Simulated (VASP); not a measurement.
# ZnSe (F-43m) in VASP: single point with PBE

Aim: the single point of ZnSe with PBE.

All numbers are computed with VASP 6.6.1; they aren't measurements. Logs are shortened: lines on timing, memory, paths and dates and some standing lists are left out, and cuts for length are marked.

## 1. The cell of the first run

Symmetry: F-43m, No. 216, cubic system. Conventional cell: a = 5.733 Å, b = 5.733 Å, c = 5.733 Å, α = 90.00°, β = 90.00°, γ = 90.00°. Within 3.3 Å of Zn (site symmetry -43m) lie 4 Se at 2.48 Å. Se (site symmetry -43m) has 4 Zn at 2.48 Å within 3.3 Å.

## 2. Single point, PBE

File INCAR:

```
PREC = Accurate
ENCUT = 500
EDIFF = 1E-6
ISMEAR = 0
SIGMA = 0.02
LREAL = F
LASPH = T
NELM = 120
ALGO = Normal
ISIF = 2
LWAVE = F
LCHARG = F
GGA = PE
NBANDS = 16
GGA_COMPAT = F
```

File KPOINTS:

```
regular mesh
0
Gamma
  8 8 8
```

File POSCAR:

```
ZnSe
1.0
    0.0000000000      2.8664689395      2.8664689395
    2.8664689395      0.0000000000      2.8664689395
    2.8664689395      2.8664689395      0.0000000000
Zn Se
1 1
Direct
    0.0000000000      0.0000000000      0.0000000000
    0.2500000000      0.2500000000      0.2500000000
```

Potentials or basis: VASP PAW PBE potentials, release 64 (Zn, Se).

The run is started by

```sh
cat potpaw_PBE.64/Zn/POTCAR potpaw_PBE.64/Se/POTCAR > POTCAR
mpirun -np 1 vasp_std > vasp.out
```

OUTCAR:

```text
PREC = Accurate
   ENCUT = 500
   EDIFF = 1E-6
   ISMEAR = 0
   LREAL = F
   LASPH = T
   NELM = 120
   ISIF = 2
   GGA = PE

 ion  position               nearest neighbor table
   1  0.000  0.000  0.000-   2 2.48   2 2.48   2 2.48   2 2.48
   2  0.250  0.250  0.250-   1 2.48   1 2.48   1 2.48   1 2.48

  LATTYP: Found a face centered cubic cell.
 ALAT       =     5.7329378790

  Lattice vectors:

 A1 = (   0.0000000000,   2.8664689395,   2.8664689395)
 A2 = (   2.8664689395,   0.0000000000,   2.8664689395)
 A3 = (   2.8664689395,   2.8664689395,   0.0000000000)

Analysis of symmetry for initial positions (statically):
=====================================================================
 Subroutine PRICEL returns:
 Original cell was already a primitive cell.

 Routine SETGRP: Setting up the symmetry group for a
 face centered cubic supercell.

 Subroutine GETGRP returns: Found 24 space group operations
 (whereof 24 operations were pure point group operations)
 out of a pool of 48 trial point group operations.

The static configuration has the point symmetry T_d .

Analysis of symmetry for dynamics (positions and initial velocities):
=====================================================================
 Subroutine PRICEL returns:
 Original cell was already a primitive cell.

 Routine SETGRP: Setting up the symmetry group for a
 face centered cubic supercell.

 Subroutine GETGRP returns: Found 24 space group operations
 (whereof 24 operations were pure point group operations)
 out of a pool of 48 trial point group operations.

The dynamic configuration has the point symmetry T_d .

 Subroutine INISYM returns: Found 24 space group operations
 (whereof 24 operations are pure point group operations),
 and found     1 'primitive' translations

----------------------------------------------------------------------------------------

                                     Primitive cell

  volume of cell :      47.1055

  direct lattice vectors                    reciprocal lattice vectors
     0.000000000  2.866468939  2.866468939    -0.174430636  0.174430636  0.174430636
     2.866468939  0.000000000  2.866468939     0.174430636 -0.174430636  0.174430636
     2.866468939  2.866468939  0.000000000     0.174430636  0.174430636 -0.174430636

  length of vectors
     4.053799250  4.053799250  4.053799250     0.302122724  0.302122724  0.302122724

  position of ions in fractional coordinates (direct lattice)
     0.000000000  0.000000000  0.000000000
     0.250000000  0.250000000  0.250000000

  ion indices of the primitive-cell ions
   primitive index   ion index
                 1           1
                 2           2

----------------------------------------------------------------------------------------

 KPOINTS: regular mesh

Automatic generation of k-mesh.
 Grid dimensions read from file:
 generate k-points for:    8    8    8

 Generating k-lattice:

  Cartesian coordinates                     Fractional coordinates (reciprocal lattice)
    -0.021803829  0.021803829  0.021803829     0.125000000  0.000000000  0.000000000
     0.021803829 -0.021803829  0.021803829     0.000000000  0.125000000  0.000000000
     0.021803829  0.021803829 -0.021803829     0.000000000  0.000000000  0.125000000

  Length of vectors
     0.037765340  0.037765340  0.037765340

  Shift w.r.t. Gamma in fractional coordinates (k-lattice)
     0.000000000  0.000000000  0.000000000

 Subroutine IBZKPT returns following result:
 ===========================================

 Found     29 irreducible k-points:

 Following reciprocal coordinates:
            Coordinates               Weight
  0.000000  0.000000  0.000000      1.000000
  0.125000  0.000000  0.000000      8.000000
  0.250000  0.000000  0.000000      8.000000
  0.375000  0.000000  0.000000      8.000000
  0.500000  0.000000  0.000000      4.000000
  0.125000  0.125000  0.000000      6.000000
[... 16 lines left out ...]
  0.500000  0.250000  0.125000     48.000000
 -0.375000  0.250000  0.125000     24.000000
 [... further k-points ...]
   k-points           NKPTS =     29   k-points in BZ     NKDIM =     29   number of bands    NBANDS=     16
   number of dos      NEDOS =    301   number of ions     NIONS =      2
   total plane-waves  NPLWV =  27000
   dimension x,y,z NGX =    30 NGY =   30 NGZ =   30
   dimension x,y,z NGXF=    60 NGYF=   60 NGZF=   60
   ions per type =               1   1
   NGX,Y,Z   is equivalent  to a cutoff of  12.30, 12.30, 12.30 a.u.
   NGXF,Y,Z  is equivalent  to a cutoff of  24.61, 24.61, 24.61 a.u.
 SYSTEM =  unknown system
   PREC   = accura    normal or accurate (medium, high low for compatibility)
   ISTART =      0    job   : 0-new  1-cont  2-samecut
   ICHARG =      2    charge: 1-file 2-atom 10-const
   ISPIN  =      1    spin polarized calculation?
   LNONCOLLINEAR =      F non collinear calculations
   LSORBIT =      F    spin-orbit coupling
   LASPH  =      T    aspherical Exc in radial PAW
   ENCUT  =  500.0 eV  36.75 Ry    6.06 a.u.   7.39  7.39  7.39*2*pi/ulx,y,z
   NELM   =    120;   NELMIN=  2; NELMDL= -5     # of ELM steps
   EDIFF  = 0.1E-05   stopping-criterion for ELM
   LREAL  =      F    real-space projection
   EDIFFG = 0.1E-04   stopping-criterion for IOM
   NSW    =      0    number of steps for IOM
   IBRION =     -1    ionic relax: 0-MD 1-quasi-New 2-CG
   NFREE  =      0    steps in history (QN), initial steepest desc. (CG)
   ISIF   =      2    stress and relaxation
   ISYM   =      2    0-nonsym 1-usesym 2-fastsym
   POTIM  = 0.5000    time-step for ionic-motion
   TEBEG  =    0.0;   TEEND  =   0.0 temperature during run
   PSTRESS=    0.0 pullay stress
   NELECT =      18.0000    total number of electrons
   NUPDOWN=      -1.0000    fix difference up-down
   EMIN   =  10.00;   EMAX   =-10.00  energy-range for DOS
   EFERMI =   0.00;   METHOD = LEGACY
   ISMEAR =     0;   SIGMA  =   0.02  broadening in eV -4-tet -1-fermi 0-gaus
   EFERMI_NEDOS =   21; number of points for ismear=-14 and -15
   IALGO  =     38    algorithm
   IMIX   =      4    mixing-type and parameters
     AMIX     =   0.40;   BMIX     =  1.00
     AMIX_MAG =   1.60;   BMIX_MAG =  1.00
  volume/ion in A,a.u.               =      23.55       158.94
  Fermi-wavevector in a.u.,A,eV,Ry     =   1.187978  2.244953 19.201792  1.411292
  Thomas-Fermi vector in A             =   2.324118
   LORBIT       =      0    0 simple, 1 ext, 2 COOP (PROOUT), +10 PAW based schemes
   GGA     = PE    functional components
   LHFCALC =     F    Hartree Fock is set to
   AEXX    =    0.0000 exact exchange contribution
   IVDW    =     0    specifies the selected vdW correction
   LEPSILON=     F    determine dielectric tensor
   LRPA    =     F    only Hartree local field effects (RPA)
 non-spin polarized calculation
 Gauss-broadening in eV      SIGMA  =   0.02
  energy-cutoff  :      500.00
  volume of cell :       47.11
 maximum number of plane-waves:      1243
 NGX is ok and might be reduce to    30

 number of electron      18.0000017 magnetization

 Free energy of the ion-electron system (eV)
  ---------------------------------------------------
  ext. energy  EPLUGINS =         0.00000000
  ---------------------------------------------------
  free energy    TOTEN  =        -6.03233407 eV

  energy without entropy =       -6.03233407  energy(sigma->0) =       -6.03233407

 E-fermi :   1.4100     XC(G=0):  -9.1655

 val. band max:        1.3243495030   @ k =   0.0000   0.0000   0.0000
 cond. band min:       2.4776447906   @ k =   0.0000   0.0000   0.0000
 fundamental gap:      1.1532952876
 Fermi energy:         1.4100103575

 k-point     1 :       0.0000    0.0000    0.0000
  band No.  band energies     occupation
      1     -11.7202      2.00000
      2      -5.1026      2.00000
      3      -5.1026      2.00000
      4      -5.1026      2.00000
      5      -4.7633      2.00000
      6      -4.7633      2.00000
[... 8 lines left out ...]
     15      12.7126      0.00000
     16      12.7126      0.00000

 k-point     2 :       0.1250    0.0000    0.0000
  band No.  band energies     occupation
      1     -11.6261      2.00000
      2      -5.0937      2.00000
      3      -5.0879      2.00000
      4      -5.0879      2.00000
      5      -4.7645      2.00000
      6      -4.7645      2.00000
[... 8 lines left out ...]
     15      11.9588      0.00000
     16      11.9789      0.00000

 k-point     3 :       0.2500    0.0000    0.0000
  band No.  band energies     occupation
      1     -11.3827      2.00000
      2      -5.0558      2.00000
      3      -5.0558      2.00000
      4      -5.0355      2.00000
      5      -4.7630      2.00000
      6      -4.7630      2.00000
[... 8 lines left out ...]
     15      11.7229      0.00000
     16      11.9809      0.00000

 k-point     4 :       0.3750    0.0000    0.0000
  band No.  band energies     occupation
      1     -11.1112      2.00000
      2      -5.0299      2.00000
      3      -5.0299      2.00000
      4      -4.8489      2.00000
      5      -4.7534      2.00000
      6      -4.7534      2.00000
[... 8 lines left out ...]
     15      12.7906      0.00000
     16      12.7906      0.00000
[... 324 lines left out ...]
 k-point    22 :       0.3750    0.2500    0.1250
  band No.  band energies     occupation
      1     -11.1929      2.00000
      2      -5.0550      2.00000
      3      -5.0075      2.00000
      4      -4.9782      2.00000
      5      -4.7754      2.00000
      6      -4.7406      2.00000
[... 8 lines left out ...]
     15      13.4693      0.00000
     16      14.5833      0.00000

 k-point    23 :       0.5000    0.2500    0.1250
  band No.  band energies     occupation
      1     -10.9668      2.00000
      2      -5.0113      2.00000
      3      -4.9849      2.00000
      4      -4.8562      2.00000
      5      -4.7513      2.00000
      6      -4.6996      2.00000
[... 8 lines left out ...]
     15      13.7610      0.00000
     16      14.8811      0.00000

 k-point    24 :      -0.3750    0.2500    0.1250
  band No.  band energies     occupation
      1     -10.8667      2.00000
      2      -5.0043      2.00000
      3      -4.9723      2.00000
      4      -4.7902      2.00000
      5      -4.7563      2.00000
      6      -4.5697      2.00000
[... 8 lines left out ...]
     15      13.9454      0.00000
     16      14.7362      0.00000

 [... further k-points ...]

------------------------ aborting loop because EDIFF is reached ----------------------------------------

  FORCE on cell =-STRESS in cart. coord.  units (eV):
  Direction    XX          YY          ZZ          XY          YZ          ZX
  --------------------------------------------------------------------------------------
  -------------------------------------------------------------------------------------
  Total        0.0593649      0.0593649      0.0593649     -0.0000000      0.0000000     -0.0000000
  in kB        2.0191496      2.0191496      2.0191496     -0.0000000      0.0000000     -0.0000000
  external PRESSURE =       2.0191496 kB  Pullay stress =       0.0000000 kB

 VOLUME and BASIS-vectors are now :
 -----------------------------------------------------------------------------
  energy-cutoff  :      500.00
  volume of cell :       47.11
      direct lattice vectors                 reciprocal lattice vectors
     0.000000000  2.866468939  2.866468939    -0.174430636  0.174430636  0.174430636
     2.866468939  0.000000000  2.866468939     0.174430636 -0.174430636  0.174430636
     2.866468939  2.866468939  0.000000000     0.174430636  0.174430636 -0.174430636

 POSITION                                       TOTAL-FORCE (eV/Angst)
 -----------------------------------------------------------------------------------
      0.00000      0.00000      0.00000         0.000000     -0.000000      0.000000
      1.43323      1.43323      1.43323        -0.000000      0.000000     -0.000000
 -----------------------------------------------------------------------------------
    total drift:                               -0.000000     -0.000000     -0.000001

  FREE ENERGIE OF THE ION-ELECTRON SYSTEM (eV)
  ---------------------------------------------------
  free  energy   TOTEN  =        -6.0323340705 eV

  energy  without entropy=       -6.0323340705  energy(sigma->0) =       -6.03233407
```

It took 25 s on 1 thread of Intel Xeon (Emerald Rapids), shared host; peak memory 0.17 GiB.

Results:

| Property | Result |
| --- | --- |
| Free energy | -6.0323 eV |
| Pressure | 0.2 GPa |
| Band gap on the k mesh | 1.15 eV |

Levels at points of the mesh, in eV from the valence-band top:
```csv
k point,band 6,band 7,band 8,band 9,band 10,band 11,band 12,band 13
"(0.00, 0.00, 0.00)",-6.09,0.00,0.00,0.00,1.15,5.81,5.81,5.81
"(0.50, 0.00, 0.00)",-5.94,-5.01,-0.82,-0.82,2.48,6.38,6.38,8.48
"(0.50, 0.50, 0.00)",-5.92,-4.60,-2.06,-2.06,3.06,3.46,10.49,11.01
```
